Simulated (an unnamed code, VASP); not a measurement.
## Al2P3 in VASP and in the unnamed code

```xyz
5
Lattice="4.2913 0.0000 0.0000 -2.1457 3.7164 0.0000 0.0000 0.0000 6.7845" Properties=species:S:1:pos:R:3 pbc="T T T"
Al    0.0000    2.4776    1.5944
Al    2.1457    1.2388    5.1901
P     0.0000    2.4776    4.2742
P     2.1457    1.2388    2.5103
P     0.0000    0.0000    0.0000
```

Change from the starting cell: species swapped into the Mg3Sb2 type (P-3m1, No. 164).

Alike in both runs: task relaxation of cell and atoms; functional PBE; k mesh 6 × 6 × 4; occupations gaussian, width 0.1 eV; no spin polarisation.

|  | VASP | unnamed code |
| --- | --- | --- |
| version | VASP 6.6.1 | unnamed code |
| potentials or method | VASP PAW PBE potentials, release 64 (Al, P), cutoff 600 eV | scalar-relativistic, plane waves, PAW |
| valence electrons in the cell | 21 | 21 |

```csv
,VASP,unnamed code,unnamed code less VASP
"gap on the k mesh at the Fermi level, each at its own relaxed structure (eV)",none,none,-
relaxed volume (Å³/atom),16.35,16.37,+0.019
relaxed cell length with the largest relative difference (Å),7.772,7.760,-0.0120
```

A gap of «none» marks a metal or a gap that the smearing closes.

Noted on VASP's run: the volume moved by over 15 %.

Run times:

|  | VASP | unnamed code |
| --- | --- | --- |
| wall time | not given | 15 s |
| run on | 1 core | 1 thread |
| processor | Intel Xeon 8259CL | AMD EPYC 9R45 (Zen 5) |
| launch command | `mpirun -np 1 vasp_std > vasp.out` | `dft run input.yaml --threads 1 --pin off --max-ram 2560MiB --backend cpu --events-out ev --progress --plain --runs-dir out` |

Each time is that of a single run on a host shared with other jobs, which can slow it. The unnamed code's time covers its whole relaxation, of 12 steps. The unnamed code was a development build. These times show the scale of the cost.
